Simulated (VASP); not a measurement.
A run of VASP 6.6.1 is set up as follows.

Contents of INCAR:

```
PREC = Accurate ; ENCUT = 500
EDIFF = 1E-6 ; ISMEAR = 0
SIGMA = 0.1 ; LREAL = False
LASPH = True ; NELM = 200
ALGO = Normal ; ISIF = 2
LWAVE = False ; LCHARG = False
ISPIN = 2 ; MAGMOM = 0 0
LORBIT = 11 ; NUPDOWN = 0.0
LMAXMIX = 4 ; GGA = PE
NBANDS = 23 ; GGA_COMPAT = False
```

The input KPOINTS:

```
Automatic mesh
0
Gamma
  6 6 4
```

The input POSCAR:

```
ScNb
1.0
    3.0656443612      0.0000000000      0.0000000000
   -1.5328221806      2.6549258957      0.0000000000
    0.0000000000      0.0000000000      5.0721940000
Sc Nb
1 1
Direct
    0.0000000000      0.0000000000      0.0000000000
    0.3333333333      0.6666666667      0.5000000000
```

Potentials or basis: VASP PAW PBE potentials, release 64 (Sc_sv, Nb_sv).

The run is started by

```console
$ cat potpaw_PBE.64/Sc_sv/POTCAR potpaw_PBE.64/Nb_sv/POTCAR > POTCAR
$ mpirun -np 1 vasp_std > vasp.out
```

Question: What does it give for the pressure?

Answer: -0.5 GPa.

Stress tensor (GPa, compression positive):
```
-0.89  0.00  0.00
 0.00 -0.89  0.00
 0.00  0.00  0.41
```

Caveat: the k points lie up to 0.39 Å⁻¹ apart; the total moment is fixed, so each spin has its own Fermi level.

The PBE single point behind this (2 atoms in its input) needed 32 s of wall time on one MPI rank of Intel Xeon 8481C. The host was shared with other jobs.
